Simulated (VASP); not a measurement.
# ZnS4 (P4cc) in VASP: single point with PBE

Aim: the single point of ZnS4 with PBE.

Everything below comes from runs of VASP 6.6.1. Logs are shortened: lines on timing, memory, paths and dates and some standing lists are left out, and cuts for length are marked.

## 1. The cell of the first run

The typed cell holds 10 atoms: a = 5.440 Å, b = 5.440 Å, c = 6.771 Å, α = 90.00°, β = 90.00°, γ = 90.00°.

The cell was generated, and may not be a known phase.

## 2. Single point, PBE

Contents of INCAR:

```
SYSTEM = ZnS4
PREC = Accurate
ENCUT = 500
EDIFF = 1E-6
ISMEAR = 0
SIGMA = 0.2
LREAL = .False.
LASPH = .True.
NELM = 120
ALGO = Normal
ISIF = 2
LWAVE = .False.
LCHARG = .False.
GGA = PE
NBANDS = 47
GGA_COMPAT = .False.
```

Contents of KPOINTS:

```
Automatic mesh
0
Gamma
  3 3 3
  0 0 0
```

Contents of POSCAR:

```
ZnS4
1.0
    5.4398319831      0.0000000000      0.0000000000
    0.0000000000      5.4398319831      0.0000000000
    0.0000000000      0.0000000000      6.7713526765
Zn S
2 8
Direct
    0.0000000000      0.0000000000      0.2467168757
    0.0000000000      0.0000000000      0.7467168757
    0.1310938205      0.3720771477     -0.0029292189
    0.6279228523      0.1310938205     -0.0029292189
    0.8689061795      0.6279228523     -0.0029292189
    0.3720771477      0.8689061795     -0.0029292189
    0.8689061795      0.3720771477      0.4970707811
    0.3720771477      0.1310938205      0.4970707811
    0.1310938205      0.6279228523      0.4970707811
    0.6279228523      0.8689061795      0.4970707811
```

Potentials or basis: VASP PAW PBE potentials, release 64 (Zn, S).

Launch:

```console
$ cat potpaw_PBE.64/Zn/POTCAR potpaw_PBE.64/S/POTCAR > POTCAR
$ mpirun -np 1 vasp_std > vasp.out
```

OUTCAR:

```text
SYSTEM = ZnS4
   PREC = Accurate
   ENCUT = 500
   EDIFF = 1E-6
   ISMEAR = 0
   LREAL = .False.
   LASPH = .True.
   NELM = 120
   ISIF = 2
   GGA = PE

 ion  position               nearest neighbor table
   1  0.000  0.000  0.247-   3 2.73   4 2.73   5 2.73   6 2.73   7 2.73   8 2.73   9 2.73  10 2.73

   2  0.000  0.000  0.747-   7 2.73   8 2.73   9 2.73  10 2.73   3 2.73   4 2.73   5 2.73   6 2.73

   3  0.131  0.372  0.997-   5 1.99   1 2.73   2 2.73
   4  0.628  0.131  0.997-   6 1.99   1 2.73   2 2.73
   5  0.869  0.628  0.997-   3 1.99   1 2.73   2 2.73
   6  0.372  0.869  0.997-   4 1.99   1 2.73   2 2.73
   7  0.869  0.372  0.497-   9 1.99   2 2.73   1 2.73
   8  0.372  0.131  0.497-  10 1.99   2 2.73   1 2.73
   9  0.131  0.628  0.497-   7 1.99   2 2.73   1 2.73
  10  0.628  0.869  0.497-   8 1.99   2 2.73   1 2.73

  LATTYP: Found a simple tetragonal cell.
 ALAT       =     5.4398319831
 C/A-ratio  =     1.2447723933

  Lattice vectors:

 A1 = (   5.4398319831,   0.0000000000,   0.0000000000)
 A2 = (   0.0000000000,   5.4398319831,   0.0000000000)
 A3 = (   0.0000000000,   0.0000000000,   6.7713526765)

Analysis of symmetry for initial positions (statically):
=====================================================================
 Subroutine PRICEL returns:
 Original cell was already a primitive cell.

 Routine SETGRP: Setting up the symmetry group for a
 simple tetragonal supercell.

 Subroutine GETGRP returns: Found  8 space group operations
 (whereof  4 operations were pure point group operations)
 out of a pool of 16 trial point group operations.

The static configuration has the point symmetry     .
 The point group associated with its full space group is C_4v.

Analysis of symmetry for dynamics (positions and initial velocities):
=====================================================================
 Subroutine PRICEL returns:
 Original cell was already a primitive cell.

 Routine SETGRP: Setting up the symmetry group for a
 simple tetragonal supercell.

 Subroutine GETGRP returns: Found  8 space group operations
 (whereof  4 operations were pure point group operations)
 out of a pool of 16 trial point group operations.

The dynamic configuration has the point symmetry C_4v.
 The point group associated with its full space group is C_4v.

 Subroutine INISYM returns: Found  8 space group operations
 (whereof  4 operations are pure point group operations),
 and found     1 'primitive' translations

----------------------------------------------------------------------------------------

                                     Primitive cell

  volume of cell :     200.3763

  direct lattice vectors                    reciprocal lattice vectors
     5.439831983  0.000000000  0.000000000     0.183829207  0.000000000  0.000000000
     0.000000000  5.439831983  0.000000000     0.000000000  0.183829207  0.000000000
     0.000000000  0.000000000  6.771352677     0.000000000  0.000000000  0.147680980

  length of vectors
     5.439831983  5.439831983  6.771352677     0.183829207  0.183829207  0.147680980

  position of ions in fractional coordinates (direct lattice)
     0.000000000  0.000000000  0.246716876
     0.000000000  0.000000000  0.746716876
     0.131093820  0.372077148  0.997070781
     0.627922852  0.131093820  0.997070781
     0.868906180  0.627922852  0.997070781
     0.372077148  0.868906180  0.997070781
     0.868906180  0.372077148  0.497070781
     0.372077148  0.131093820  0.497070781
     0.131093820  0.627922852  0.497070781
     0.627922852  0.868906180  0.497070781

  ion indices of the primitive-cell ions
   primitive index   ion index
                 1           1
                 2           2
                 3           3
                 4           4
                 5           5
                 6           6
                 7           7
                 8           8
                 9           9
                10          10

----------------------------------------------------------------------------------------

 KPOINTS: Automatic mesh

Automatic generation of k-mesh.
 Grid dimensions read from file:
 generate k-points for:    3    3    3

 Generating k-lattice:

  Cartesian coordinates                     Fractional coordinates (reciprocal lattice)
     0.061276402  0.000000000  0.000000000     0.333333333  0.000000000  0.000000000
     0.000000000  0.061276402  0.000000000     0.000000000  0.333333333  0.000000000
     0.000000000  0.000000000  0.049226993     0.000000000  0.000000000  0.333333333

  Length of vectors
     0.061276402  0.061276402  0.049226993

  Shift w.r.t. Gamma in fractional coordinates (k-lattice)
     0.000000000  0.000000000  0.000000000

 Subroutine IBZKPT returns following result:
 ===========================================

 Found      6 irreducible k-points:

 Following reciprocal coordinates:
            Coordinates               Weight
  0.000000  0.000000  0.000000      1.000000
  0.333333  0.000000  0.000000      4.000000
  0.333333  0.333333  0.000000      4.000000
  0.000000  0.000000  0.333333      2.000000
  0.333333  0.000000  0.333333      8.000000
  0.333333  0.333333  0.333333      8.000000
   k-points           NKPTS =      6   k-points in BZ     NKDIM =      6   number of bands    NBANDS=     47
   number of dos      NEDOS =    301   number of ions     NIONS =     10
   total plane-waves  NPLWV =  80000
   dimension x,y,z NGX =    40 NGY =   40 NGZ =   50
   dimension x,y,z NGXF=    80 NGYF=   80 NGZF=  100
   ions per type =               2   8
   NGX,Y,Z   is equivalent  to a cutoff of  12.22, 12.22, 12.28 a.u.
   NGXF,Y,Z  is equivalent  to a cutoff of  24.45, 24.45, 24.55 a.u.
 SYSTEM =  ZnS4
   PREC   = accura    normal or accurate (medium, high low for compatibility)
   ISTART =      0    job   : 0-new  1-cont  2-samecut
   ICHARG =      2    charge: 1-file 2-atom 10-const
   ISPIN  =      1    spin polarized calculation?
   LNONCOLLINEAR =      F non collinear calculations
   LSORBIT =      F    spin-orbit coupling
   LASPH  =      T    aspherical Exc in radial PAW
   ENCUT  =  500.0 eV  36.75 Ry    6.06 a.u.   9.92  9.92 12.35*2*pi/ulx,y,z
   NELM   =    120;   NELMIN=  2; NELMDL= -5     # of ELM steps
   EDIFF  = 0.1E-05   stopping-criterion for ELM
   LREAL  =      F    real-space projection
   EDIFFG = 0.1E-04   stopping-criterion for IOM
   NSW    =      0    number of steps for IOM
   IBRION =     -1    ionic relax: 0-MD 1-quasi-New 2-CG
   NFREE  =      0    steps in history (QN), initial steepest desc. (CG)
   ISIF   =      2    stress and relaxation
   ISYM   =      2    0-nonsym 1-usesym 2-fastsym
   POTIM  = 0.5000    time-step for ionic-motion
   TEBEG  =    0.0;   TEEND  =   0.0 temperature during run
   PSTRESS=    0.0 pullay stress
   NELECT =      72.0000    total number of electrons
   NUPDOWN=      -1.0000    fix difference up-down
   EMIN   =  10.00;   EMAX   =-10.00  energy-range for DOS
   EFERMI =   0.00;   METHOD = LEGACY
   ISMEAR =     0;   SIGMA  =   0.20  broadening in eV -4-tet -1-fermi 0-gaus
   EFERMI_NEDOS =   21; number of points for ismear=-14 and -15
   IALGO  =     38    algorithm
   IMIX   =      4    mixing-type and parameters
     AMIX     =   0.40;   BMIX     =  1.00
     AMIX_MAG =   1.60;   BMIX_MAG =  1.00
  volume/ion in A,a.u.               =      20.04       135.22
  Fermi-wavevector in a.u.,A,eV,Ry     =   1.163867  2.199391 18.430281  1.354587
  Thomas-Fermi vector in A             =   2.300412
   LORBIT       =      0    0 simple, 1 ext, 2 COOP (PROOUT), +10 PAW based schemes
   GGA     = PE    functional components
   LHFCALC =     F    Hartree Fock is set to
   AEXX    =    0.0000 exact exchange contribution
   IVDW    =     0    specifies the selected vdW correction
   LEPSILON=     F    determine dielectric tensor
   LRPA    =     F    only Hartree local field effects (RPA)
 non-spin polarized calculation
 Gauss-broadening in eV      SIGMA  =   0.20
  energy-cutoff  :      500.00
  volume of cell :      200.38
 maximum number of plane-waves:      5099
 NGX is ok and might be reduce to    40

 number of electron      72.0000001 magnetization

 Free energy of the ion-electron system (eV)
  ---------------------------------------------------
  ext. energy  EPLUGINS =         0.00000000
  ---------------------------------------------------
  free energy    TOTEN  =       -34.05837420 eV

  energy without entropy =      -33.90958472  energy(sigma->0) =      -33.98397946

 E-fermi :   3.6655     XC(G=0):  -9.6684

 val. band max:        3.5961169704   @ k =   0.0000   0.0000   0.3333
 cond. band min:       3.7784886084   @ k =   0.3333   0.0000   0.0000
 fundamental gap:      0.1823716380
 Fermi energy:         3.6655039333

 k-point     1 :       0.0000    0.0000    0.0000
  band No.  band energies     occupation
      1     -12.3068      2.00000
      2     -11.8000      2.00000
      3     -10.9500      2.00000
      4     -10.6060      2.00000
      5      -7.0912      2.00000
      6      -7.0912      2.00000
[... 39 lines left out ...]
     46      10.4598      0.00000
     47      10.5030      0.00000

 k-point     2 :       0.3333    0.0000    0.0000
  band No.  band energies     occupation
      1     -12.0175      2.00000
      2     -11.5457      2.00000
      3     -11.3443      2.00000
      4     -10.9577      2.00000
      5      -7.0075      2.00000
      6      -6.9330      2.00000
[... 39 lines left out ...]
     46       9.8519      0.00000
     47       9.9620      0.00000

 k-point     3 :       0.3333    0.3333    0.0000
  band No.  band energies     occupation
      1     -11.8151      2.00000
      2     -11.4657      2.00000
      3     -11.3779      2.00000
      4     -11.0781      2.00000
      5      -7.6433      2.00000
      6      -7.0411      2.00000
[... 39 lines left out ...]
     46       9.1965      0.00000
     47       9.3863      0.00000

 k-point     4 :       0.0000    0.0000    0.3333
  band No.  band energies     occupation
      1     -12.1905      2.00000
      2     -11.9381      2.00000
      3     -10.8687      2.00000
      4     -10.6970      2.00000
      5      -7.0192      2.00000
      6      -7.0192      2.00000
[... 39 lines left out ...]
     46       9.8078      0.00000
     47      10.4810      0.00000

 k-point     5 :       0.3333    0.0000    0.3333
  band No.  band energies     occupation
      1     -11.9084      2.00000
      2     -11.6732      2.00000
      3     -11.2537      2.00000
      4     -11.0608      2.00000
      5      -6.9463      2.00000
      6      -6.8987      2.00000
[... 39 lines left out ...]
     46       9.2667      0.00000
     47      10.2584      0.00000

 k-point     6 :       0.3333    0.3333    0.3333
  band No.  band energies     occupation
      1     -11.7137      2.00000
      2     -11.4971      2.00000
      3     -11.3729      2.00000
      4     -11.1810      2.00000
      5      -7.5073      2.00000
      6      -7.2080      2.00000
[... 39 lines left out ...]
     46       9.3844      0.00000
     47       9.8434      0.00000

------------------------ aborting loop because EDIFF is reached ----------------------------------------

  FORCE on cell =-STRESS in cart. coord.  units (eV):
  Direction    XX          YY          ZZ          XY          YZ          ZX
  --------------------------------------------------------------------------------------
  -------------------------------------------------------------------------------------
  Total       -0.4419427     -0.4419427     -0.3450794      0.0000000      0.0000000      0.0000000
  in kB       -3.5337034     -3.5337034     -2.7592000      0.0000000      0.0000000      0.0000000
  external PRESSURE =      -3.2755356 kB  Pullay stress =       0.0000000 kB

 VOLUME and BASIS-vectors are now :
 -----------------------------------------------------------------------------
  energy-cutoff  :      500.00
  volume of cell :      200.38
      direct lattice vectors                 reciprocal lattice vectors
     5.439831983  0.000000000  0.000000000     0.183829207  0.000000000  0.000000000
     0.000000000  5.439831983  0.000000000     0.000000000  0.183829207  0.000000000
     0.000000000  0.000000000  6.771352677     0.000000000  0.000000000  0.147680980

 POSITION                                       TOTAL-FORCE (eV/Angst)
 -----------------------------------------------------------------------------------
      0.00000      0.00000      1.67061        -0.000000     -0.000000      0.003004
      0.00000      0.00000      5.05628        -0.000000     -0.000000      0.003004
      0.71313      2.02404      6.75152        -0.092470      0.050945     -0.000751
      3.41579      0.71313      6.75152        -0.050945     -0.092470     -0.000751
      4.72670      3.41579      6.75152         0.092470     -0.050945     -0.000751
      2.02404      4.72670      6.75152         0.050945      0.092470     -0.000751
      4.72670      2.02404      3.36584         0.092470      0.050945     -0.000751
      2.02404      0.71313      3.36584         0.050945     -0.092470     -0.000751
      0.71313      3.41579      3.36584        -0.092470     -0.050945     -0.000751
      3.41579      4.72670      3.36584        -0.050945      0.092470     -0.000751
 -----------------------------------------------------------------------------------
    total drift:                               -0.000000      0.000000     -0.001011

  FREE ENERGIE OF THE ION-ELECTRON SYSTEM (eV)
  ---------------------------------------------------
  free  energy   TOTEN  =       -34.0583741964 eV

  energy  without entropy=      -33.9095847235  energy(sigma->0) =      -33.98397946
```

Run time: 53 s. Hardware: 1 thread of AMD EPYC (Zen 3), shared host; peak memory 0.24 GiB.

Results:

```
Free energy            : -34.0584 eV
Pressure               : -0.3 GPa
Largest force          : 0.106 eV/Å
Band gap on the k mesh : zero (bands 36 and 37 overlap by 0.41 eV)
```

Forces on the atoms (eV/Å):
```
Zn   0.000  0.000  0.003
Zn   0.000  0.000  0.003
S   -0.092  0.051 -0.001
S   -0.051 -0.092 -0.001
S    0.092 -0.051 -0.001
S    0.051  0.092 -0.001
S    0.092  0.051 -0.001
S    0.051 -0.092 -0.001
S   -0.092 -0.051 -0.001
S   -0.051  0.092 -0.001
```

Caveat: the k points lie up to 0.39 Å⁻¹ apart; semilocal functionals underestimate gaps, and a narrow one can read as zero.

The gap in the log of VASP goes by the Fermi energy; the results here count the filled bands.